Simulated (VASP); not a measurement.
# Re (P6_3/mmc) in VASP: notebook

Re is run at these levels: PBE, PBEsol; tasks: elastic constants, vibrations by perturbation theory.

Program: VASP 6.6.1. These are calculated values, not measurements. Logs are shortened: lines on timing, memory, paths and dates and some standing lists are left out, and cuts for length are marked.

## Step 1: The cell of the first run

The structure is hexagonal, space group P6_3/mmc (No. 194). The conventional cell has a = 2.761 Å, b = 2.761 Å, c = 4.458 Å, α = 90.00°, β = 90.00°, γ = 120.00°. Within 3.6 Å of Re (site symmetry -6m2) lie 12 Re at 2.74 to 2.76 Å.

## Step 2: Elastic constants, PBE

INCAR

```
SYSTEM = Re
PREC = Accurate
ENCUT = 600
EDIFF = 1E-8
ISMEAR = -1
SIGMA = 0.05
LREAL = .FALSE.
LASPH = .TRUE.
NELM = 60
ALGO = Normal
ISIF = 3
LWAVE = .FALSE.
LCHARG = .TRUE.
GGA = PE
NBANDS = 14
IBRION = 6
NFREE = 2
POTIM = 0.015
NSW = 1
```

KPOINTS

```
Automatic mesh
0
G
  9 9 5
  0 0 0
```

POSCAR

```
Re
1.0
    2.7608000000      0.0000000000      0.0000000000
   -1.3804000000      2.3909229348      0.0000000000
    0.0000000000      0.0000000000      4.4582000000
Re
2
Direct
    0.6666666667      0.3333333333      0.7500000000
    0.3333333333      0.6666666667      0.2500000000
```

Potentials or basis: VASP PAW PBE potentials, release 64 (Re).

On the command line:

```console
cat potpaw_PBE.64/Re/POTCAR > POTCAR
mpirun -np 1 vasp_std > vasp.out
```

OUTCAR:

```text
SYSTEM = Re
   PREC = Accurate
   ENCUT = 600
   EDIFF = 1E-8
   ISMEAR = -1
   LREAL = .FALSE.
   LASPH = .TRUE.
   NELM = 60
   ISIF = 3
   GGA = PE
   IBRION = 6
   NFREE = 2
   POTIM = 0.015
   NSW = 1

 ion  position               nearest neighbor table
   1  0.667  0.333  0.750-   2 2.74   2 2.74   2 2.74   2 2.74   2 2.74   2 2.74
   2  0.333  0.667  0.250-   1 2.74   1 2.74   1 2.74   1 2.74   1 2.74   1 2.74

  LATTYP: Found a hexagonal cell.
 ALAT       =     2.7608000000
 C/A-ratio  =     1.6148217908

  Lattice vectors:

 A1 = (   2.7608000000,   0.0000000000,   0.0000000000)
 A2 = (  -1.3804000000,   2.3909229348,   0.0000000000)
 A3 = (   0.0000000000,   0.0000000000,   4.4582000000)

Analysis of symmetry for initial positions (statically):
=====================================================================
 Subroutine PRICEL returns:
 Original cell was already a primitive cell.

 Routine SETGRP: Setting up the symmetry group for a
 hexagonal supercell.

 Subroutine GETGRP returns: Found 24 space group operations
 (whereof 12 operations were pure point group operations)
 out of a pool of 24 trial point group operations.

The static configuration has the point symmetry D_3d.
 The point group associated with its full space group is D_6h.

Analysis of symmetry for dynamics (positions and initial velocities):
=====================================================================
 Subroutine PRICEL returns:
 Original cell was already a primitive cell.

 Routine SETGRP: Setting up the symmetry group for a
 hexagonal supercell.

 Subroutine GETGRP returns: Found 24 space group operations
 (whereof 12 operations were pure point group operations)
 out of a pool of 24 trial point group operations.

The dynamic configuration has the point symmetry D_3d.
 The point group associated with its full space group is D_6h.

 Subroutine INISYM returns: Found 24 space group operations
 (whereof 12 operations are pure point group operations),
 and found     1 'primitive' translations

----------------------------------------------------------------------------------------

                                     Primitive cell

  volume of cell :      29.4280

  direct lattice vectors                    reciprocal lattice vectors
     2.760800000  0.000000000  0.000000000     0.362213851  0.209124264  0.000000000
    -1.380400000  2.390922935  0.000000000     0.000000000  0.418248529  0.000000000
     0.000000000  0.000000000  4.458200000     0.000000000  0.000000000  0.224305774

  length of vectors
     2.760800000  2.760800000  4.458200000     0.418248529  0.418248529  0.224305774

  position of ions in fractional coordinates (direct lattice)
     0.666666667  0.333333333  0.750000000
     0.333333333  0.666666667  0.250000000

  ion indices of the primitive-cell ions
   primitive index   ion index
                 1           1
                 2           2

----------------------------------------------------------------------------------------

 KPOINTS: Automatic mesh

Automatic generation of k-mesh.
 Grid dimensions read from file:
 generate k-points for:    9    9    5

 Generating k-lattice:

  Cartesian coordinates                     Fractional coordinates (reciprocal lattice)
     0.040245983  0.023236029  0.000000000     0.111111111 -0.000000000  0.000000000
     0.000000000  0.046472059  0.000000000     0.000000000  0.111111111  0.000000000
[... 116 lines left out ...]
  in kB       64.6873143     64.6873143     44.4451637      0.0000000     -0.0000000      0.0000000
  external PRESSURE =      57.9399308 kB  Pullay stress =       0.0000000 kB
[... 89 lines left out ...]
  FREE ENERGIE OF THE ION-ELECTRON SYSTEM (eV)
  ---------------------------------------------------
  free  energy   TOTEN  =       -24.8165149075 eV

  energy  without entropy=      -24.7981284542  energy(sigma->0) =      -24.80732168

[... ionic steps 4 to 14 ...]

--------------------------------------- Ionic step       15  -------------------------------------------

 number of electron      14.0000000 magnetization

------------------------ aborting loop because EDIFF is reached ----------------------------------------
[... 67 lines left out ...]
--------------------------------------- Ionic step       17  -------------------------------------------

 number of electron      14.0000000 magnetization

 Free energy of the ion-electron system (eV)
  ---------------------------------------------------
  ext. energy  EPLUGINS =         0.00000000
  ---------------------------------------------------
  free energy    TOTEN  =       -24.84800802 eV

  energy without entropy =      -24.82853457  energy(sigma->0) =      -24.83827130

 E-fermi :   7.8380     XC(G=0): -13.7298

 val. band max:        7.8222734708   @ k =   0.1111   0.1111   0.2000
 cond. band min:       7.8444112945   @ k =   0.4444   0.1111   0.4000
 fundamental gap:      0.0221378236
 Fermi energy:         7.8379585181

 k-point     1 :       0.0000    0.0000    0.0000
  band No.  band energies     occupation
      1      -1.9811      2.00000
      2       1.2626      2.00000
      3       6.3074      2.00000
      4       6.3074      2.00000
      5       6.3077      2.00000
      6       7.1425      2.00000
      7       7.1425      2.00000
      8       8.0764      0.01683
      9       8.0764      0.01683
     10       8.5045      0.00000
     11      11.2517      0.00000
     12      11.2517      0.00000
     13      17.8994      0.00000
     14      22.0318      0.00000
[... 377 lines left out ...]
      1       2.9915      2.00000
      2       3.6637      2.00000
      3       3.6637      2.00000
      4       4.5356      2.00000
      5       5.7333      2.00000
      6       5.7333      2.00000
      7       7.7604      1.64992
      8      10.1760      0.00000
      9      11.1152      0.00000
     10      11.1152      0.00000
     11      14.9960      0.00000
     12      14.9960      0.00000
     13      17.5920      0.00000
     14      21.6898      0.00000

 [... further k-points ...]

------------------------ aborting loop because EDIFF is reached ----------------------------------------

  FORCE on cell =-STRESS in cart. coord.  units (eV):
  Direction    XX          YY          ZZ          XY          YZ          ZX
  --------------------------------------------------------------------------------------
  -------------------------------------------------------------------------------------
  Total        1.1904361      1.1904361      0.8325819      0.0000000     -0.0000000     -0.0000000
  in kB       64.8121750     64.8121750     45.3291419      0.0000000     -0.0000000     -0.0000000
  external PRESSURE =      58.3178307 kB  Pullay stress =       0.0000000 kB
[... 17 lines left out ...]
  FREE ENERGIE OF THE ION-ELECTRON SYSTEM (eV)
  ---------------------------------------------------
  free  energy   TOTEN  =       -24.8480080246 eV

  energy  without entropy=      -24.8285345658  energy(sigma->0) =      -24.83827130

 INTERNAL STRAIN TENSORS FROM STRAINED CELLS
 ============================================

 INTERNAL STRAIN TENSOR FOR ION    1 for displacements in x,y,z  (eV/Angst):
          X           Y           Z          XY          YZ          ZX
  --------------------------------------------------------------------------------
  x     0.00000     0.00000    -0.00000     1.19056     0.00000    -0.00000
  y     1.34108    -1.19681    -0.00000     0.00001    -0.00034     0.00054
  z     0.00000     0.00000     0.00000     0.00000    -0.03533     0.00000

 INTERNAL STRAIN TENSORS FROM DISPLACED ATOMS
 ============================================

 INTERNAL STRAIN TENSOR FOR ION    1 for displacements in x,y,z  (eV/Angst):
          X           Y           Z          XY          YZ          ZX
  --------------------------------------------------------------------------------
  x     0.00000    -0.00000     0.00000     0.98425     0.00000     0.00000
  y     0.98425    -0.98425    -0.00000     0.00000     0.00000     0.00000
  z    -0.00000    -0.00000    -0.00000     0.00000    -0.00000     0.00000

 INTERNAL STRAIN TENSOR FOR ION    2 for displacements in x,y,z  (eV/Angst):
          X           Y           Z          XY          YZ          ZX
  --------------------------------------------------------------------------------
  x     0.00000     0.00000     0.00000    -0.98425     0.00000     0.00000
  y    -0.98425     0.98425     0.00000    -0.00000     0.00000     0.00000
  z     0.00000     0.00000     0.00000     0.00000     0.00000    -0.00000

 Eigenvectors and eigenvalues of the dynamical matrix
 ----------------------------------------------------

   1 f  =    3.706381 THz    23.287876 2PiTHz  123.631549 cm-1    15.328352 meV
             X         Y         Z           dx          dy          dz
      1.380400  0.796974  3.343650     0.000000    0.000000   -0.707107
     -0.000000  1.593949  1.114550    -0.000000   -0.000000    0.707107
[... 16 lines left out ...]
   5 f  =    0.000000 THz     0.000000 2PiTHz    0.000000 cm-1     0.000000 meV
             X         Y         Z           dx          dy          dz
      1.380400  0.796974  3.343650    -0.064423   -0.060853   -0.701532
     -0.000000  1.593949  1.114550    -0.064423   -0.060853   -0.701532

   6 f/i=    0.000000 THz     0.000000 2PiTHz    0.000001 cm-1     0.000000 meV
             X         Y         Z           dx          dy          dz
      1.380400  0.796974  3.343650    -0.117905   -0.693584    0.070991
     -0.000000  1.593949  1.114550    -0.117905   -0.693584    0.070991

--------------------------------------------------------------------------------------------------------

 ELASTIC MODULI CONTR FROM IONIC RELAXATION (kBar)
 Direction    XX          YY          ZZ          XY          YZ          ZX
 --------------------------------------------------------------------------------
 XX         -14.4012     14.4012      0.0000     -0.0000     -0.0000      0.0000
 YY          14.4012    -14.4012     -0.0000      0.0000     -0.0000      0.0000
 ZZ           0.0000     -0.0000     -0.0000      0.0000     -0.0000      0.0000
 XY          -0.0000      0.0000      0.0000    -14.4012      0.0000     -0.0000
 YZ          -0.0000     -0.0000     -0.0000      0.0000     -0.0000      0.0000
 ZX           0.0000      0.0000      0.0000     -0.0000      0.0000     -0.0000
 --------------------------------------------------------------------------------

 TOTAL ELASTIC MODULI (kBar)
 Direction    XX          YY          ZZ          XY          YZ          ZX
 --------------------------------------------------------------------------------
 XX        6643.9348   3043.3320   2112.6577     -0.0000     -0.0000      0.0000
 YY        3043.3320   6643.9348   2112.6577      0.0000     -0.0000      0.0000
 ZZ        2112.6577   2112.6577   7575.1632      0.0000     -0.0000      0.0000
 XY          -0.0000     -0.0000      0.0000   1800.3014      0.0000     -0.0000
 YZ          -0.0000     -0.0000     -0.0000      0.0000   1627.8783      0.0000
 ZX           0.0000      0.0000      0.0000      0.0000      0.0000   1627.8782
 --------------------------------------------------------------------------------
```

It took 4.2 min on 1 thread of Intel Xeon 6975P-C (Granite Rapids), shared host; peak memory 0.24 GiB.

Results:

| Item | Value |
| --- | --- |
| Voigt bulk modulus | 399 GPa |
| Highest phonon frequency at Γ | 124 cm⁻¹ |

Phonon frequencies in cm⁻¹ (negative: imaginary):
| q point | frequencies |
| --- | --- |
| (0.000, 0.000, 0.000) | 0 0 0 103 103 124 |

Elastic tensor in Voigt notation (GPa, in the Cartesian axes of the cell as first typed):
```
671 311 217   0   0   0
311 671 217   0   0   0
217 217 762   0   0   0
  0   0   0 163   0   0
  0   0   0   0 163   0
  0   0   0   0   0 180
```

Clamped-ion elastic tensor (GPa):
```
672 309 217   0   0   0
309 672 217   0   0   0
217 217 762   0   0   0
  0   0   0 163   0   0
  0   0   0   0 163   0
  0   0   0   0   0 181
```

On the elastic constants: the pressures along x, y and z are 6.5, 6.5 and 4.4 GPa, from the first "in kB" line of OUTCAR. VASP's IBRION = 6 tables leave the pressure out of the nine constants of the upper-left block (C11, C12, …, C33). This is a convention, and it matters only for a stressed cell: the moduli and the test of stability need the slopes of stress against strain, which include it. So each of those nine had the mean of the pressures along its two axes added, and the others, such as C44, are unchanged. For a stress that isn't hydrostatic this is approximate, and the constants may still be off by about 2 GPa. That makes C11 671 GPa in place of 664, and the Voigt bulk modulus 399 GPa in place of 393. The table in the OUTCAR excerpt is as VASP printed it.

Caveat: the cell is under stress, which shifts elastic constants; spin-orbit coupling is left out, which moves the levels of the heavy elements.

## Step 3: Vibrations by perturbation theory, PBEsol

INCAR

```
PREC = Accurate
ENCUT = 560
EDIFF = 1E-8
ISMEAR = -1
SIGMA = 0.05
LREAL = False
LASPH = True
NELM = 120
ALGO = Normal
ISIF = 2
LWAVE = False
LCHARG = True
GGA = PS
IBRION = 8
NSW = 1
GGA_COMPAT = False
```

KPOINTS

```
Automatic mesh
0
Gamma
  10 10 6
```

POSCAR is that of step 2.

Potentials or basis: VASP PAW PBE potentials, release 64 (Re_sv_GW).

On the command line:

```console
cat potpaw_PBE.64/Re_sv_GW/POTCAR > POTCAR
mpirun -np 1 vasp_std > vasp.out
```

OUTCAR:

```text
PREC = Accurate
   ENCUT = 560
   EDIFF = 1E-8
   ISMEAR = -1
   LREAL = False
   LASPH = True
   NELM = 120
   ISIF = 2
   GGA = PS
   IBRION = 8
   NSW = 1

 ion  position               nearest neighbor table
   1  0.667  0.333  0.750-   2 2.74   2 2.74   2 2.74   2 2.74   2 2.74   2 2.74
   2  0.333  0.667  0.250-   1 2.74   1 2.74   1 2.74   1 2.74   1 2.74   1 2.74

  LATTYP: Found a hexagonal cell.
 ALAT       =     2.7608000000
 C/A-ratio  =     1.6148217908

  Lattice vectors:

 A1 = (   2.7608000000,   0.0000000000,   0.0000000000)
 A2 = (  -1.3804000000,   2.3909229348,   0.0000000000)
 A3 = (   0.0000000000,   0.0000000000,   4.4582000000)

Analysis of symmetry for initial positions (statically):
=====================================================================
 Subroutine PRICEL returns:
 Original cell was already a primitive cell.

 Routine SETGRP: Setting up the symmetry group for a
 hexagonal supercell.

 Subroutine GETGRP returns: Found 24 space group operations
[... 756 lines left out ...]

 INTERNAL STRAIN TENSOR  FOR ION    1  DIRECTION 3   (eV/Angst):
 -----------------------------------------------------------------------------
     0.00063  0.00000 -0.00000
    -0.00000  0.00063  0.00000
     0.00000  0.00000 -0.00067

 INTERNAL STRAIN TENSOR FOR ION    2 for displacements in x,y,z  (eV/Angst):
          X           Y           Z          XY          YZ          ZX
  --------------------------------------------------------------------------------
  x     0.00000    -0.00000     0.00000    -2.78781     0.00000     0.00000
  y    -2.78781     2.78781     0.00000     0.00000     0.00000     0.00000
  z    -0.00000     0.00000    -0.00000     0.00000     0.00000     0.00000

 SECOND DERIVATIVES (NOT SYMMETRIZED)
 ------------------------------------
               1X          1Y          1Z          2X          2Y          2Z
  1X    -5.790994    0.000000    0.000000    5.790994    0.000000    0.000000
  1Y     0.000000   -5.790994    0.000000    0.000000    5.790994    0.000000
  1Z     0.000000    0.000000   -0.585387    0.000000    0.000000    0.585387
  2X     5.790994    0.000000    0.000000   -5.790994    0.000000    0.000000
  2Y     0.000000    5.790994    0.000000    0.000000   -5.790994    0.000000
  2Z     0.000000    0.000000    0.585387    0.000000    0.000000   -0.585387

 Eigenvectors and eigenvalues of the dynamical matrix
 ----------------------------------------------------

   1 f  =    3.898920 THz    24.497635 2PiTHz  130.053962 cm-1    16.124629 meV
             X         Y         Z           dx          dy          dz
      1.380400  0.796974  3.343650     0.000000    0.707107    0.000000
     -0.000000  1.593949  1.114550     0.000000   -0.707107    0.000000
[... 21 lines left out ...]
   6 f  =    0.000000 THz     0.000000 2PiTHz    0.000000 cm-1     0.000000 meV
             X         Y         Z           dx          dy          dz
      1.380400  0.796974  3.343650     0.000000    0.000000    0.707107
     -0.000000  1.593949  1.114550     0.000000    0.000000    0.707107

--------------------------------------------------------------------------------------------------------

 ELASTIC MODULI CONTR FROM IONIC RELAXATION (kBar)
 Direction    XX          YY          ZZ          XY          YZ          ZX
 --------------------------------------------------------------------------------
 XX         -73.0673     73.0673     -0.0000      0.0000      0.0000      0.0000
 YY          73.0673    -73.0673      0.0000     -0.0000      0.0000     -0.0000
 ZZ          -0.0000      0.0000     -0.0000      0.0000      0.0000      0.0000
 XY           0.0000     -0.0000      0.0000    -73.0673      0.0000     -0.0000
 YZ           0.0000      0.0000      0.0000      0.0000      0.0000      0.0000
 ZX           0.0000     -0.0000      0.0000     -0.0000      0.0000     -0.0000
 --------------------------------------------------------------------------------
```

Wall time 3.4 min (1 thread of Intel Xeon 6975P-C (Granite Rapids), shared host); peak memory 0.39 GiB.

Results:

```yaml
Highest_phonon_frequency_at_Γ: 130 cm⁻¹
```

Phonon frequencies in cm⁻¹ (negative: imaginary):
```csv
q point,frequencies
"(0.000, 0.000, 0.000)",0 0 0 41 130 130
```

Caveat: the cell stands under pressure or tension, which shifts response properties; the PAW data sets were made with another functional, which shifts forces and pressure a little; spin-orbit coupling is left out, which moves the levels of the heavy elements.
